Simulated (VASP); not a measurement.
Input of a VASP 6.6.1 run:

File INCAR:

```
SYSTEM = As
ALGO = Normal
EDIFF = 1E-6
ENCUT = 510
GGA = PS
GGA_COMPAT = .FALSE.
ISIF = 2
ISMEAR = -1
IVDW = 12
LASPH = .TRUE.
LCHARG = .FALSE.
LREAL = .FALSE.
LWAVE = .FALSE.
NBANDS = 22
NELM = 120
PREC = Accurate
SIGMA = 0.1
```

Contents of KPOINTS:

```
k-points
0
G
  8 8 8
  0 0 0
```

Contents of POSCAR:

```
As
1.0
    1.8807970000      1.0858790000      3.5140620000
   -1.8807970000      1.0858790000      3.5140620000
    0.0000000000     -2.1717570000      3.5140620000
As
2
Direct
    0.7740000000      0.7740000000      0.7740000000
    0.2260000000      0.2260000000      0.2260000000
```

Potentials or basis: VASP PAW PBE potentials, release 64 (As_d).

Launch:

```bash
$ cat potpaw_PBE.64/As_d/POTCAR > POTCAR
$ mpirun -np 1 vasp_std > vasp.out
```

Q: Estimate the largest force.

A: 0.364 eV/Å.

Q: Estimate the pressure.

A: -2.3 GPa.

Q: Estimate the dispersion energy per atom.

A: -0.367 eV.

Stress tensor (GPa, compression positive):
```
-2.06  0.00  0.00
 0.00 -2.06  0.00
 0.00  0.00 -2.81
```

Caveat: three body term missing; the PAW data sets were made with another functional, which shifts forces and pressure a little.

Cost: the PBEsol+D3(BJ) single point behind this (2 atoms in its input) needed 56 s of wall time on one MPI rank of Intel Xeon Platinum 8259CL (Skylake/Cascade Lake). The host was shared with other jobs.
